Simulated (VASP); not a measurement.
# HfO2 in VASP: settings compared

Aim: see how the results for HfO2 move with the level of theory and the settings. Levels: PBE, PBEsol, LDA. Tasks: relaxation of cell and atoms.

Program: VASP 6.6.1. These are calculated values, not measurements. Logs are shortened: lines on timing, memory, paths and dates and some standing lists are left out, and cuts for length are marked.

### Step 1. The cell of the first run

The cell holds a slab with vacuum, 3 atoms: a = 3.013 Å, b = 3.013 Å, c = 18.000 Å, α = 90.00°, β = 90.00°, γ = 120.00°.

### Step 2. Relaxation of cell and atoms, PBE

INCAR reads:

```
ALGO = Normal ; DIPOL = 0.5 0.5 0.500
EDIFF = 1E-7 ; EDIFFG = -0.005
ENCUT = 700 ; GGA = PE
GGA_COMPAT = False ; IBRION = 2
IDIPOL = 3 ; ISIF = 3
ISMEAR = -1 ; LASPH = True
LATTICE_CONSTRAINTS = .TRUE. .TRUE. .FALSE. ; LCHARG = False
LDIPOL = True ; LREAL = False
LWAVE = False ; NELM = 120
NELMDL = -8 ; NELMIN = 4
NSW = 80 ; PREC = Accurate
SIGMA = 0.02
```

KPOINTS reads:

```
k-points
0
Gamma
  12 12 1
```

POSCAR reads:

```
HfO2
1.0
    3.0132248600      0.0000000000      0.0000000000
   -1.5066124300      2.6095292761      0.0000000000
    0.0000000000      0.0000000000     18.0000000000
Hf O
1 2
Direct
    0.3333333333      0.6666666667      0.5000000000
    0.6666666667      0.3333333333      0.5817235089
    0.6666666667      0.3333333333      0.4182764911
```

Potentials or basis: VASP PAW PBE potentials, release 64 (Hf_pv, O).

Command:

```bash
> cat potpaw_PBE.64/Hf_pv/POTCAR potpaw_PBE.64/O/POTCAR > POTCAR
> mpirun -np 1 vasp_std > vasp.out
```

OUTCAR:

```text
EDIFF = 1E-7
   EDIFFG = -0.005
   ENCUT = 700
   GGA = PE
   IBRION = 2
   ISIF = 3
   ISMEAR = -1
   LASPH = True
   LREAL = False
   NELM = 120
   NELMDL = -8
   NELMIN = 4
   NSW = 80
   PREC = Accurate

 ion  position               nearest neighbor table
   1  0.333  0.667  0.500-   2 2.28   3 2.28   2 2.28   3 2.28   2 2.28   3 2.28
   2  0.667  0.333  0.582-   1 2.28   1 2.28   1 2.28
   3  0.667  0.333  0.418-   1 2.28   1 2.28   1 2.28

  LATTYP: Found a hexagonal cell.
 ALAT       =     3.0132248600
 C/A-ratio  =     5.9736663662

  Lattice vectors:

 A1 = (   3.0132248600,   0.0000000000,   0.0000000000)
 A2 = (  -1.5066124300,   2.6095292761,   0.0000000000)
 A3 = (   0.0000000000,   0.0000000000,  18.0000000000)

Analysis of symmetry for initial positions (statically):
=====================================================================
 Subroutine PRICEL returns:
 Original cell was already a primitive cell.

 Routine SETGRP: Setting up the symmetry group for a
 hexagonal supercell.

 Subroutine GETGRP returns: Found 12 space group operations
 (whereof 12 operations were pure point group operations)
 out of a pool of 24 trial point group operations.

The static configuration has the point symmetry D_3h.

Analysis of symmetry for dynamics (positions and initial velocities):
=====================================================================
 Subroutine PRICEL returns:
 Original cell was already a primitive cell.

 Routine SETGRP: Setting up the symmetry group for a
 hexagonal supercell.

 Subroutine GETGRP returns: Found 12 space group operations
 (whereof 12 operations were pure point group operations)
 out of a pool of 24 trial point group operations.

The dynamic configuration has the point symmetry D_3h.

 Subroutine INISYM returns: Found 12 space group operations
 (whereof 12 operations are pure point group operations),
 and found     1 'primitive' translations

----------------------------------------------------------------------------------------

                                     Primitive cell

  volume of cell :     141.5358

  direct lattice vectors                    reciprocal lattice vectors
     3.013224860  0.000000000  0.000000000     0.331870354  0.191605438  0.000000000
[... 111 lines left out ...]
   LEPSILON=     F    determine dielectric tensor
   LRPA    =     F    only Hartree local field effects (RPA)
 conjugate gradient relaxation of ions
 non-spin polarized calculation
  energy-cutoff  :      700.00
  volume of cell :      141.54
 maximum number of plane-waves:      6009
 NGX is ok and might be reduce to    28
   NGX = 13   NGY = 13   NGZ = 77

--------------------------------------- Ionic step        1  -------------------------------------------

 number of electron      21.9999998 magnetization

 Free energy of the ion-electron system (eV)
  ---------------------------------------------------
  ext. energy  EPLUGINS =         0.00000000
  ---------------------------------------------------
  free energy    TOTEN  =       -26.20770707 eV

  energy without entropy =      -26.20770707  energy(sigma->0) =      -26.20770707

------------------------ aborting loop because EDIFF is reached ----------------------------------------

  FORCE on cell =-STRESS in cart. coord.  units (eV):
  Direction    XX          YY          ZZ          XY          YZ          ZX
  --------------------------------------------------------------------------------------
  -------------------------------------------------------------------------------------
  Total        1.5608345      1.5608345    -15.8339529      0.0000000      0.0000000      0.0000000
  in kB       17.6685627     17.6685627   -179.2394945      0.0000000      0.0000000      0.0000000
  external PRESSURE =     -47.9674564 kB  Pullay stress =       0.0000000 kB
[... 277 lines left out ...]
  FREE ENERGIE OF THE ION-ELECTRON SYSTEM (eV)
  ---------------------------------------------------
  free  energy   TOTEN  =       -28.1472730514 eV

  energy  without entropy=      -28.1472730514  energy(sigma->0) =      -28.14727305

 dipolmoment           0.000000      0.000000      0.000000 electrons x Angstroem

--------------------------------------- Ionic step        9  -------------------------------------------

 number of electron      22.0000000 magnetization

 dipolmoment           0.000000      0.000000     -0.000000 electrons x Angstroem

 Free energy of the ion-electron system (eV)
  ---------------------------------------------------
  ext. energy  EPLUGINS =         0.00000000
  ---------------------------------------------------
  free energy    TOTEN  =       -28.14727999 eV

  energy without entropy =      -28.14727999  energy(sigma->0) =      -28.14727999

 E-fermi :  -5.0301     XC(G=0):  -3.3098

 val. band max:       -5.5220183916   @ k =   0.1667   0.1667   0.0000
 cond. band min:      -3.5013072939   @ k =   0.2500   0.2500   0.0000
 fundamental gap:      2.0207110977
 Fermi energy:        -5.0301335536

 k-point     1 :       0.0000    0.0000    0.0000
  band No.  band energies     occupation
      1     -35.4209      2.00000
      2     -35.0400      2.00000
      3     -35.0400      2.00000
      4     -23.3313      2.00000
      5     -21.2706      2.00000
      6      -9.9556      2.00000
      7      -8.6474      2.00000
      8      -8.6474      2.00000
      9      -7.3107      2.00000
     10      -7.3107      2.00000
     11      -5.7427      2.00000
     12      -1.9663      0.00000
     13      -0.1561      0.00000
     14       0.6173      0.00000
[... 313 lines left out ...]
      4     -21.9500      2.00000
      5     -21.8818      2.00000
      6      -9.8625      2.00000
      7      -8.8955      2.00000
      8      -8.3160      2.00000
      9      -8.1264      2.00000
     10      -6.9740      2.00000
     11      -5.7493      2.00000
     12      -3.4288      0.00000
     13      -0.5302      0.00000
     14       2.1069      0.00000
     15       3.2160      0.00000

------------------------ aborting loop because EDIFF is reached ----------------------------------------

 vacuum level on the upper side and lower side of the slab       (xc-potential included)        -0.010        -0.010

  FORCE on cell =-STRESS in cart. coord.  units (eV):
  Direction    XX          YY          ZZ          XY          YZ          ZX
  --------------------------------------------------------------------------------------
  -------------------------------------------------------------------------------------
  Total        0.0055491      0.0055491     -0.0914678      0.0000000      0.0000000      0.0000000
  in kB        0.0591164      0.0591164     -0.9744324      0.0000000      0.0000000      0.0000000
  external PRESSURE =      -0.2853999 kB  Pullay stress =       0.0000000 kB
[... 18 lines left out ...]
  FREE ENERGIE OF THE ION-ELECTRON SYSTEM (eV)
  ---------------------------------------------------
  free  energy   TOTEN  =       -28.1472799918 eV

  energy  without entropy=      -28.1472799918  energy(sigma->0) =      -28.14727999

 reached required accuracy - stopping structural energy minimisation

 vacuum level on the upper side and lower side of the slab         2.655         2.655
```

CONTCAR:

```text
HfO2
   1.00000000000000
     3.1060760445592703   -0.0000000000000000    0.0000000000000000
    -1.5530380222796352    2.6899407607021395    0.0000000000000000
     0.0000000000000000    0.0000000000000000   18.0000000000000000
  Hf              O
     1     2
Direct
     0.3333333332999970    0.6666666667000030    0.5000000000000000
     0.6666666667000030    0.3333333332999970    0.5645171067419364
     0.6666666667000030    0.3333333332999970    0.4354828932580635

  0.00000000E+00  0.00000000E+00  0.00000000E+00
  0.00000000E+00  0.00000000E+00  0.00000000E+00
  0.00000000E+00  0.00000000E+00  0.00000000E+00
```

Run time: 11 min. Hardware: 1 thread of Intel Xeon Platinum 8488C (Sapphire Rapids), shared host; peak memory 0.41 GiB.

What came out:

- Free energy: -28.1473 eV
- Relaxed cell: a = 3.106 Å, b = 3.106 Å, c = 18.000 Å, α = 90.00°, β = 90.00°, γ = 120.00°
- Space group after relaxing (to 0.1 Å): P-6m2 (No. 187)
- Energy gained by relaxing: 646.5 meV/atom
- Ionic steps: 9
- Band gap on the k mesh: 2.02 eV (least direct gap 2.12 eV)

Step by step:
```tsv
step	energy change (eV)	largest force (eV/Å)	pressure (GPa)	volume (Å³)
1	0.0000	5.3542	-4.80	141.54
2	-1.8728	1.2532	-1.04	148.73
3	-1.9392	0.0962	0.12	150.27
4	-1.9393	0.0707	-0.02	150.10
5	-1.9392	0.0958	-0.17	150.48
6	-1.9393	0.0823	-0.09	150.27
7	-1.9395	0.0530	-0.06	150.29
8	-1.9396	0.0016	-0.01	150.33
9	-1.9396	0.0007	-0.03	150.39
```

Final structure:
```cif
data_structure
_symmetry_space_group_name_H-M 'P 1'
_symmetry_Int_Tables_number 1
_cell_length_a 3.1061
_cell_length_b 3.1061
_cell_length_c 18.0000
_cell_angle_alpha 90.000
_cell_angle_beta 90.000
_cell_angle_gamma 120.000
_cell_volume 150.39
loop_
_atom_site_label
_atom_site_type_symbol
_atom_site_fract_x
_atom_site_fract_y
_atom_site_fract_z
_atom_site_occupancy
Hf1 Hf 0.33333 0.66667 0.50000 1
O1 O 0.66667 0.33333 0.56452 1
O2 O 0.66667 0.33333 0.43548 1
```

Caveat: the relaxation moved the vacuum too, so the length across it says nothing of the material; spin-orbit coupling is left out, which moves the levels of the heavy elements.

### Step 3. Relaxation of cell and atoms, PBEsol

This run uses another cell than the first one.

INCAR reads:

```
SYSTEM = HfO2
PREC = Accurate
ENCUT = 700
EDIFF = 1E-7
ISMEAR = -1
SIGMA = 0.02
LREAL = .FALSE.
LASPH = .TRUE.
NELM = 120
ALGO = Normal
ISIF = 3
LWAVE = .FALSE.
LCHARG = .FALSE.
LDIPOL = .TRUE.
IDIPOL = 3
DIPOL = 0.5 0.5 0.303
GGA = PS
IBRION = 2
NSW = 80
EDIFFG = -0.005
GGA_COMPAT = .FALSE.
NELMIN = 4
NELMDL = -8
LATTICE_CONSTRAINTS = .TRUE. .TRUE. .FALSE.
```

KPOINTS reads:

```
Automatic mesh
0
G
  12 12 1
  0 0 0
```

POSCAR reads:

```
HfO2
1.0
    3.1174826757      0.0000000000      0.0000000000
   -1.5587413379      2.6998191931      0.0000000000
    0.0000000000      0.0000000000     29.6840926408
Hf O
1 2
Direct
    0.3333333333      0.6666666667      0.3031926934
    0.6666666667      0.3333333333      0.3424409281
    0.6666666667      0.3333333333      0.2639444588
```

Potentials or basis: VASP PAW PBE potentials, release 64 (Hf_pv, O).

Command:

```bash
> cat potpaw_PBE.64/Hf_pv/POTCAR potpaw_PBE.64/O/POTCAR > POTCAR
> mpirun -np 1 vasp_std > vasp.out
```

Wall time 15 min (1 thread of Intel Xeon Platinum 8488C (Sapphire Rapids), shared host); peak memory 0.58 GiB.

The run converged. Its results:

```
Free energy                           : -29.3411 eV
Relaxed cell                          : a = 3.074 Å, b = 3.074 Å, c = 29.684 Å, α = 90.00°, β = 90.00°, γ = 120.00°
Space group after relaxing (to 0.1 Å) : P-6m2 (No. 187)
Energy gained by relaxing             : 11.6 meV/atom
Ionic steps                           : 8
Band gap on the k mesh                : 1.98 eV (least direct gap 2.09 eV)
```

Step by step:
```
step  energy change (eV)  largest force (eV/Å)  pressure (GPa)  volume (Å³)
   1              0.0000                0.4874           -1.14       249.84
   2              0.0350                0.7241            1.80       233.54
   3             -0.0347                0.0265           -0.04       242.92
   4             -0.0347                0.0168           -0.01       242.78
   5             -0.0347                0.0055           -0.01       242.88
   6             -0.0348                0.0043           -0.01       242.87
   7             -0.0347                0.0033           -0.03       242.99
   8             -0.0348                0.0006           -0.02       242.93
```

Final structure:
```yaml
crystal:
  lattice:
    - [3.07405, 0.00000, 0.00000]
    - [-1.53703, 2.66221, 0.00000]
    - [0.00000, 0.00000, 29.68409]
  atoms:
    - { symbol: Hf, position: [0.33333, 0.66667, 0.30319] }
    - { symbol: O, position: [0.66667, 0.33333, 0.34208] }
    - { symbol: O, position: [0.66667, 0.33333, 0.26431] }
```

Levels at points of the mesh, in eV from the valence-band top:
| k point | band 8 | band 9 | band 10 | band 11 | band 12 | band 13 | band 14 | band 15 |
| --- | --- | --- | --- | --- | --- | --- | --- | --- |
| (0.00, 0.00, 0.00) | -3.21 | -1.82 | -1.82 | -0.24 | 3.59 | 5.48 | 6.28 | 6.28 |
| (0.50, 0.00, 0.00) | -2.97 | -2.87 | -1.61 | -0.10 | 2.45 | 6.58 | 7.12 | 7.78 |

Caveat: the relaxation moved the vacuum too, so the length across it says nothing of the material; the PAW data sets were made with another functional, which shifts forces and pressure a little; spin-orbit coupling is left out, which moves the levels of the heavy elements.

### Step 4. Relaxation of cell and atoms, LDA

This run uses another cell than the first one.

INCAR reads:

```
SYSTEM = HfO2
  PREC = Accurate
  ENCUT = 700
  EDIFF = 1E-7
  ISMEAR = -1
  SIGMA = 0.02
  LREAL = .False.
  LASPH = .True.
  NELM = 120
  ALGO = Normal
  ISIF = 3
  LWAVE = .False.
  LCHARG = .False.
  LDIPOL = .True.
  IDIPOL = 3
  DIPOL = 0.5 0.5 0.303
  GGA = CA
  IBRION = 2
  NSW = 80
  EDIFFG = -0.005
  GGA_COMPAT = .False.
  NELMIN = 4
  NELMDL = -8
  LATTICE_CONSTRAINTS = .TRUE. .TRUE. .FALSE.
```

KPOINTS reads:

```
Automatic mesh
0
Gamma
  12 12 1
  0 0 0
```

POSCAR is that of step 3.

Potentials or basis: VASP PAW LDA potentials, release 64 (Hf_pv, O).

Command:

```bash
> cat potpaw_LDA.64/Hf_pv/POTCAR potpaw_LDA.64/O/POTCAR > POTCAR
> mpirun -np 1 vasp_std > vasp.out
```

Wall time 16 min (1 thread of Intel Xeon Platinum 8488C (Sapphire Rapids), shared host); peak memory 0.45 GiB.

The run converged. Its results:

| Item | Value |
| --- | --- |
| Free energy | -30.5067 eV |
| Relaxed cell | a = 3.052 Å, b = 3.052 Å, c = 29.684 Å, α = 90.00°, β = 90.00°, γ = 120.00° |
| Space group after relaxing (to 0.1 Å) | P-6m2 (No. 187) |
| Energy gained by relaxing | 29.8 meV/atom |
| Ionic steps | 9 |
| Band gap on the k mesh | 1.94 eV (least direct gap 2.04 eV) |

The path:
```tsv
step	energy change (eV)	largest force (eV/Å)	pressure (GPa)	volume (Å³)
1	0.0000	0.8759	-1.84	249.84
2	0.1095	1.3592	3.32	224.54
3	-0.0890	0.0932	-0.07	239.26
4	-0.0890	0.0759	-0.03	239.05
5	-0.0890	0.0581	0.01	238.84
6	-0.0892	0.0131	-0.07	239.71
7	-0.0893	0.0257	-0.05	239.47
8	-0.0893	0.0175	0.00	239.34
9	-0.0893	0.0003	-0.02	239.39
```

Final structure:
```
CELL_PARAMETERS angstrom
3.05161 0.00000 0.00000
-1.52581 2.64277 0.00000
0.00000 0.00000 29.68409
ATOMIC_POSITIONS crystal
Hf 0.33333 0.66667 0.30319
O 0.66667 0.33333 0.34175
O 0.66667 0.33333 0.26464
```

Levels at points of the mesh, in eV from the valence-band top:
| k point | band 8 | band 9 | band 10 | band 11 | band 12 | band 13 | band 14 | band 15 |
| --- | --- | --- | --- | --- | --- | --- | --- | --- |
| (0.00, 0.00, 0.00) | -3.30 | -1.88 | -1.88 | -0.29 | 3.66 | 5.54 | 6.36 | 6.36 |
| (0.50, 0.00, 0.00) | -3.06 | -2.91 | -1.61 | -0.10 | 2.46 | 6.62 | 7.24 | 7.89 |

Caveat: the relaxation moved the vacuum too, so the length across it says nothing of the material; spin-orbit coupling is left out, which moves the levels of the heavy elements.

### Step 5. Summary

| level | potentials or basis | cell | gap on the mesh (eV) | relaxed volume (Å³/atom) |
| --- | --- | --- | --- | --- |
| PBE | VASP PAW PBE potentials, release 64 (Hf_pv, O) | relaxed from a = 3.013, b = 3.013, c = 18.000 Å, angles 90.0, 90.0, 120.0°, 3 atoms, atomic positions A | 2.02 | 50.13 |
| PBEsol | VASP PAW PBE potentials, release 64 (Hf_pv, O) | relaxed from a = 3.117, b = 3.117, c = 29.684 Å, angles 90.0, 90.0, 120.0°, 3 atoms, atomic positions B | 1.98 | 80.98 |
| LDA | VASP PAW LDA potentials, release 64 (Hf_pv, O) | relaxed from a = 3.117, b = 3.117, c = 29.684 Å, angles 90.0, 90.0, 120.0°, 3 atoms, atomic positions B | 1.94 | 79.80 |

Alike in all rows: task relaxation of cell and atoms; no spin polarisation; k mesh 12 × 12 × 1; cutoff (eV) 700; smearing fermi-dirac 0.02 eV.

Caveats: the relaxation moved the vacuum too, so the length across it says nothing of the material; spin-orbit coupling is left out, which moves the levels of the heavy elements; the PAW data sets were made with another functional, which shifts forces and pressure a little (at least some runs).

Total energies depend on the potentials used, so only differences within one code and one set of settings carry meaning.
